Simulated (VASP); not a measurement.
The system is Li3HSe.

```xyz
5
Lattice="3.9744 0.0000 0.0000 0.0000 3.9744 0.0000 0.0000 0.0000 3.9744" Properties=species:S:1:pos:R:3 pbc="T T T"
Li    0.0000    1.9872    1.9872
Li    1.9872    0.0000    1.9872
Li    1.9872    1.9872    0.0000
H     1.9872    1.9872    1.9872
Se    0.0000    0.0000    0.0000
```

| Item | Value |
| --- | --- |
| Program | VASP 6.6.1 |
| Task | relaxation of cell and atoms |
| Functional | PBE |
| Dispersion | D3(BJ) |
| Potentials or basis | VASP PAW PBE potentials, release 64 (Li_sv, H, Se) |
| Cutoff | 750 eV |
| k mesh | 6 × 6 × 6 |
| Occupations | gaussian, width 0.02 eV |
| Spin | no spin polarisation |

At the start: pressure -4.3 GPa; volume 12.56 Å³/atom.

**Question.** How do energy, volume and symmetry change on relaxing?

**Answer.** Over 18 steps the energy falls by 19.7 meV/atom and the volume is 11.21 Å³/atom (-10.7 %); space group Pm-3m (No. 221, to 0.1 Å) before and after.

The path:
| step | energy change (eV) | largest force (eV/Å) | pressure (GPa) | volume (Å³) |
| --- | --- | --- | --- | --- |
| 1 | 0.0000 | 0.0000 | -4.29 | 62.78 |
| 2 | -0.0660 | 0.0000 | -2.67 | 59.77 |
| 3 | -0.0979 | 0.0000 | -0.39 | 56.54 |
| 4 | -0.0985 | 0.0000 | 0.03 | 56.03 |
| 5 | -0.0984 | 0.0000 | -0.08 | 56.16 |
| 6 | -0.0984 | 0.0000 | -0.08 | 56.16 |
| 7 | -0.0985 | 0.0000 | -0.08 | 56.15 |
| 8 | -0.0985 | 0.0000 | -0.08 | 56.15 |
| 9 | -0.0985 | 0.0000 | -0.08 | 56.15 |
| 10 | -0.0985 | 0.0000 | -0.08 | 56.15 |
| 11 | -0.0985 | 0.0000 | -0.08 | 56.15 |
| 12 | -0.0985 | 0.0000 | -0.07 | 56.15 |
| 13 | -0.0985 | 0.0000 | -0.07 | 56.15 |
| 14 | -0.0985 | 0.0000 | -0.07 | 56.15 |
| 15 | -0.0985 | 0.0000 | -0.07 | 56.14 |
| 16 | -0.0985 | 0.0000 | -0.06 | 56.13 |
| 17 | -0.0985 | 0.0000 | -0.04 | 56.11 |
| 18 | -0.0985 | 0.0000 | 0.01 | 56.06 |

Final structure:
```
Li H Se
1.0
     3.82719    0.00000    0.00000
     0.00000    3.82719    0.00000
     0.00000    0.00000    3.82719
Li H Se
3 1 1
Direct
  0.00000 0.50000 0.50000
  0.50000 0.00000 0.50000
  0.50000 0.50000 0.00000
  0.50000 0.50000 0.50000
  0.00000 0.00000 0.00000
```

The PBE+D3(BJ) cell relaxation behind this (5 atoms in its input) took 2.4 min of wall time on one MPI rank of Intel Xeon (Emerald Rapids). The command was `mpirun -np 1 vasp_std > vasp.out`. The host was shared with other jobs, which can slow a run.
